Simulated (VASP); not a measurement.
# Ti5Si (R32) in VASP: a series of runs, part 2 of 2

VASP 6.6.1. Earlier steps stand in the parts before.

### Step 3. Single point, PBEsol

INCAR reads:

```
SYSTEM = Ti5Si
ALGO = Normal
EDIFF = 1E-6
ENCUT = 500
GGA = PS
GGA_COMPAT = .False.
ISIF = 2
ISMEAR = 0
LASPH = .True.
LCHARG = .False.
LREAL = .False.
LWAVE = .False.
NBANDS = 41
NELM = 120
PREC = Accurate
SIGMA = 0.1
```

KPOINTS reads:

```
k-points
0
Gamma
  3 3 3
  0 0 0
```

POSCAR reads:

```
Ti5Si
1.0
    2.5228393509      1.4565619783      4.4409048145
   -2.5228393509      1.4565619783      4.4409048145
    0.0000000000     -2.9131239567      4.4409048145
Ti Si
5 1
Direct
    0.1514396700      0.1514396700      0.1514396700
    0.6053500000      0.3946500000      0.0000000000
    0.0000000000      0.6053500000      0.3946500000
    0.8485603300      0.8485603300      0.8485603300
    0.3946500000      0.0000000000      0.6053500000
    0.5000000000      0.5000000000      0.5000000000
```

Potentials or basis: VASP PAW PBE potentials, release 64 (Ti_sv, Si).

Launch:

```sh
$ cat potpaw_PBE.64/Ti_sv/POTCAR potpaw_PBE.64/Si/POTCAR > POTCAR
$ mpirun -np 1 vasp_std > vasp.out
```

OUTCAR:

```text
SYSTEM = Ti5Si
   EDIFF = 1E-6
   ENCUT = 500
   GGA = PS
   ISIF = 2
   ISMEAR = 0
   LASPH = .True.
   LREAL = .False.
   NELM = 120
   PREC = Accurate

 ion  position               nearest neighbor table
   1  0.151  0.151  0.151-   3 2.83   5 2.83   2 2.83   2 2.88   5 2.88   3 2.88   6 2.92   6 2.92
                             6 2.92
   2  0.605  0.395  0.000-   5 2.69   3 2.69   5 2.69   3 2.69   6 2.71   6 2.71   4 2.83   1 2.83
                             4 2.88   1 2.88
   3  0.000  0.605  0.395-   2 2.69   2 2.69   5 2.69   5 2.69   6 2.71   6 2.71   1 2.83   4 2.83
                             4 2.88   1 2.88
   4  0.849  0.849  0.849-   5 2.83   3 2.83   2 2.83   2 2.88   3 2.88   5 2.88   6 2.92   6 2.92
                             6 2.92
   5  0.395  0.000  0.605-   2 2.69   2 2.69   3 2.69   3 2.69   6 2.71   6 2.71   4 2.83   1 2.83
                             1 2.88   4 2.88
   6  0.500  0.500  0.500-   3 2.71   5 2.71   2 2.71   2 2.71   5 2.71   3 2.71   1 2.92   4 2.92
                             4 2.92   1 2.92   1 2.92   4 2.92

  LATTYP: Found a trigonal (rhomboedric) cell.
 ALAT       =     5.3111135140
 COS(alpha) =     0.5487283809

  Lattice vectors:

 A1 = (   2.5228393509,   1.4565619783,   4.4409048145)
 A2 = (  -2.5228393509,   1.4565619783,   4.4409048145)
 A3 = (   0.0000000000,  -2.9131239567,   4.4409048145)

Analysis of symmetry for initial positions (statically):
=====================================================================
 Subroutine PRICEL returns:
 Original cell was already a primitive cell.

 Routine SETGRP: Setting up the symmetry group for a
 trigonal (rhombohedral) supercell.

 Subroutine GETGRP returns: Found  6 space group operations
 (whereof  6 operations were pure point group operations)
 out of a pool of 12 trial point group operations.

The static configuration has the point symmetry D_3 .

Analysis of symmetry for dynamics (positions and initial velocities):
[... 121 lines left out ...]
  volume/ion in A,a.u.               =      16.32       110.13
  Fermi-wavevector in a.u.,A,eV,Ry     =   1.420761  2.684849 27.464205  2.018562
  Thomas-Fermi vector in A             =   2.541642
   LORBIT       =      0    0 simple, 1 ext, 2 COOP (PROOUT), +10 PAW based schemes
   GGA     = PS    functional components
   LHFCALC =     F    Hartree Fock is set to
   AEXX    =    0.0000 exact exchange contribution
   IVDW    =     0    specifies the selected vdW correction
   LEPSILON=     F    determine dielectric tensor
   LRPA    =     F    only Hartree local field effects (RPA)
 non-spin polarized calculation
 Gauss-broadening in eV      SIGMA  =   0.10
  energy-cutoff  :      500.00
  volume of cell :       97.91
 maximum number of plane-waves:      2493
   NGX = 19   NGY = 19   NGZ = 19

 number of electron      63.9999999 magnetization

 Free energy of the ion-electron system (eV)
  ---------------------------------------------------
  ext. energy  EPLUGINS =         0.00000000
  ---------------------------------------------------
  free energy    TOTEN  =       -49.42157876 eV

  energy without entropy =      -49.39053623  energy(sigma->0) =      -49.40605750

 E-fermi :   8.6269     XC(G=0): -11.7266

 val. band max:        8.6056791220   @ k =   0.0000   0.0000   0.0000
 cond. band min:       8.6408894797   @ k =  -0.3333   0.3333   0.0000
 fundamental gap:      0.0352103577
 Fermi energy:         8.6269279365

 k-point     1 :       0.0000    0.0000    0.0000
  band No.  band energies     occupation
      1     -47.8706      2.00000
      2     -47.7931      2.00000
      3     -47.6739      2.00000
      4     -47.5413      2.00000
      5     -47.5413      2.00000
      6     -24.4700      2.00000
[... 253 lines left out ...]
     40      10.5014      0.00000
     41      10.5682      0.00000

------------------------ aborting loop because EDIFF is reached ----------------------------------------

  FORCE on cell =-STRESS in cart. coord.  units (eV):
  Direction    XX          YY          ZZ          XY          YZ          ZX
  --------------------------------------------------------------------------------------
  -------------------------------------------------------------------------------------
  Total       -2.8738256     -2.8738256     -3.1064863      0.0000000      0.0000000      0.0000000
  in kB      -47.0250979    -47.0250979    -50.8321804      0.0000000      0.0000000      0.0000000
  external PRESSURE =     -48.2941254 kB  Pullay stress =       0.0000000 kB

 VOLUME and BASIS-vectors are now :
 -----------------------------------------------------------------------------
  energy-cutoff  :      500.00
  volume of cell :       97.91
      direct lattice vectors                 reciprocal lattice vectors
     2.522839351  1.456561978  4.440904814     0.198189393  0.114424699  0.075059779
    -2.522839351  1.456561978  4.440904814    -0.198189393  0.114424699  0.075059779
     0.000000000 -2.913123957  4.440904814     0.000000000 -0.228849399  0.075059779

 POSITION                                       TOTAL-FORCE (eV/Angst)
 -----------------------------------------------------------------------------------
      0.00000     -0.00000      2.01759         0.000000     -0.000000      0.061202
      0.53156      1.45656      4.44090        -0.048717      0.000000     -0.000000
     -1.52720     -0.26793      4.44090         0.024359     -0.042190     -0.000000
      0.00000     -0.00000     11.30513         0.000000      0.000000     -0.061202
      0.99564     -1.18863      4.44090         0.024359      0.042190     -0.000000
      0.00000     -0.00000      6.66136         0.000000      0.000000     -0.000000
 -----------------------------------------------------------------------------------
    total drift:                                0.000000     -0.000000      0.000000

  FREE ENERGIE OF THE ION-ELECTRON SYSTEM (eV)
  ---------------------------------------------------
  free  energy   TOTEN  =       -49.4215787625 eV

  energy  without entropy=      -49.3905362326  energy(sigma->0) =      -49.40605750
```

It took 43 s on 1 thread of Intel Xeon 8481C, shared host; peak memory 0.23 GiB.

Results:

```yaml
Free_energy: -49.4216 eV
Pressure: -4.8 GPa
Largest_force: 0.061 eV/Å
Band_gap_on_the_k_mesh: zero (bands 32 and 33 overlap by 0.12 eV)
```

Forces in eV/Å, atoms in the order of the input:
```
Ti   0.000  0.000  0.061
Ti  -0.049  0.000  0.000
Ti   0.024 -0.042  0.000
Ti   0.000  0.000 -0.061
Ti   0.024  0.042  0.000
Si   0.000  0.000  0.000
```

Levels at points of the mesh, in eV from the Fermi level:
```csv
k point,band 30,band 31,band 32,band 33,band 34,band 35
"(0.00, 0.00, 0.00)",-0.87,-0.69,-0.09,-0.02,-0.02,1.08
```

Caveat: the k points lie up to 0.50 Å⁻¹ apart; the PAW data sets were made with another functional, which shifts forces and pressure a little.

### Step 4. Single point, PBEsol

INCAR reads:

```
SYSTEM = Ti5Si
PREC = Accurate
ENCUT = 500
EDIFF = 1E-6
ISMEAR = 0
SIGMA = 0.01
LREAL = .False.
LASPH = .True.
NELM = 120
ALGO = Normal
ISIF = 2
LWAVE = .False.
LCHARG = .False.
GGA = PS
NBANDS = 41
GGA_COMPAT = .False.
```

KPOINTS reads:

```
regular mesh
0
Gamma
  6 6 6
  0 0 0
```

POSCAR is that of step 3.

Launch:

```sh
$ cat potpaw_PBE.64/Ti_sv/POTCAR potpaw_PBE.64/Si/POTCAR > POTCAR
$ mpirun -np 1 vasp_std > vasp.out
```

Wall time 3.7 min (1 thread of Intel Xeon (Emerald Rapids), shared host); peak memory 0.28 GiB.

Results (log left out):

* Free energy: -49.3716 eV
* Pressure: -4.5 GPa
* Largest force: 0.091 eV/Å
* Band gap on the k mesh: zero (bands 32 and 33 overlap by 0.49 eV)

Forces in eV/Å, atoms in the order of the input:
```
Ti   0.000  0.000  0.072
Ti  -0.091  0.000  0.000
Ti   0.045 -0.078  0.000
Ti   0.000  0.000 -0.072
Ti   0.045  0.078  0.000
Si   0.000  0.000  0.000
```

Stress tensor (GPa, compression positive):
```
-4.51  0.00  0.00
 0.00 -4.51  0.00
 0.00  0.00 -4.61
```

Levels at points of the mesh, in eV from the Fermi level:
```tsv
k point	band 28	band 29	band 30	band 31	band 32	band 33	band 34	band 35	band 36	band 37
(0.00, 0.00, 0.00)	-1.08	-0.89	-0.89	-0.71	-0.11	-0.05	-0.05	1.07	1.07	1.39
(0.50, 0.00, 0.00)	-1.54	-1.08	-0.74	-0.51	0.37	0.56	0.58	0.72	0.75	1.10
(0.50, 0.50, 0.00)	-1.45	-1.29	-0.56	-0.36	-0.11	-0.06	0.64	0.71	0.98	1.42
(0.50, 0.50, 0.50)	-1.43	-0.81	-0.58	-0.58	-0.15	0.26	0.26	0.87	1.28	1.28
```

Caveat: the cell stands under tension; the PAW data sets were made with another functional, which shifts forces and pressure a little.

### Step 5. Summary

```csv
k mesh,smearing,gap on the mesh (eV),pressure (GPa),largest force (eV/Å)
6 × 6 × 6,gaussian 0.2 eV,none,-4.5,0.07
3 × 3 × 3,gaussian 0.1 eV,none,-4.8,0.06
6 × 6 × 6,gaussian 0.01 eV,none,-4.5,0.09
```

Alike in all rows: task single point; level PBEsol; potentials or basis VASP PAW PBE potentials, release 64 (Ti_sv, Si); no spin polarisation; cell as given; cutoff (eV) 500.

Caveats: some runs use coarse meshes; the PAW data sets were made with another functional, which shifts forces and pressure a little; the cell stands under tension (at least some runs).

Total energies depend on the potentials used, so only differences within one code and one set of settings carry meaning.

The gap in the log of VASP goes by the Fermi energy; the results here count the filled bands.